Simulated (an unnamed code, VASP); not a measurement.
## Ni: VASP beside the unnamed code

File INCAR:

```
SYSTEM = Ni
PREC = Accurate
ENCUT = 520
EDIFF = 1E-6
ISMEAR = -1
SIGMA = 0.05
LREAL = .False.
LASPH = .True.
NELM = 150
ALGO = Normal
ISIF = 2
LWAVE = .False.
LCHARG = .True.
ISPIN = 2
MAGMOM = 0.612
LORBIT = 11
LMAXMIX = 4
GGA = RP
LELF = .True.
LVHAR = .True.
NBANDS = 15
```

KPOINTS

```
Automatic mesh
0
Gamma
  18 18 18
  0 0 0
```

POSCAR

```
Ni
1.0
   -1.3753606320      1.3753606320      1.3753606320
    1.3753606320     -1.3753606320      1.3753606320
    1.3753606320      1.3753606320     -1.3753606320
Ni
1
Direct
    0.0000000000      0.0000000000      0.0000000000
```

Input for the unnamed code:

```yaml
crystal:
  lattice:
    - [-1.375360632, 1.375360632, 1.375360632]
    - [1.375360632, -1.375360632, 1.375360632]
    - [1.375360632, 1.375360632, -1.375360632]
  atoms:
    - { symbol: Ni, position: [0.0, 0.0, 0.0], spin: 0.612 }
hamiltonian:
  xc: rpbe
  pseudopotentials:
    kind: paw
    paw:
      Ni: "pseudopotentials/Ni.paw"
basis:
  ecutwfc: 420
  fft_grid_basis: typed
kpoints:
  mp_grid: { grid: [18, 18, 18], shift: [0, 0, 0] }
magnetization:
  spin_polarized: true
scf:
  occupations: { method: fermi_dirac, width: 0.05 }
  lower_state_search: "off"
output:
  stress: true
```

Alike in both runs: task single point; functional RPBE; k mesh 18 × 18 × 18; occupations fermi-dirac, width 0.05 eV; collinear spin.

|  | VASP | unnamed code |
| --- | --- | --- |
| version | VASP 6.6.1 | unnamed code |
| potentials or method | VASP PAW PBE potentials, release 64 (Ni) | plane waves (420 eV) with PAW, scalar-relativistic |
| plane-wave cutoff (eV) | 520 | 420 |
| valence electrons in the cell | 10 | 18 |

```tsv
	VASP	unnamed code	unnamed code less VASP
pressure (GPa)	17.8	18.0	+0.13
net moment per atom (μB)	0.55	0.56	+0.005
size of the moment on the site where the two differ most (μB)	0.56	0.59	+0.030
```

VASP's potentials were made for PBE, not for RPBE. Site moments also hang on the region over which each program counts them. VASP's potentials hold 10 valence electrons a cell and the unnamed code's 18, so a difference there can come from the potentials and not from the codes.

Cost of the runs:

- unnamed code: 3.7 s of wall time on 2 threads of an Arm Neoverse V2.

Each time is that of a single run on a shared host, so it is rough. A run may also have computed things that aren't shown. The unnamed code was a development build.
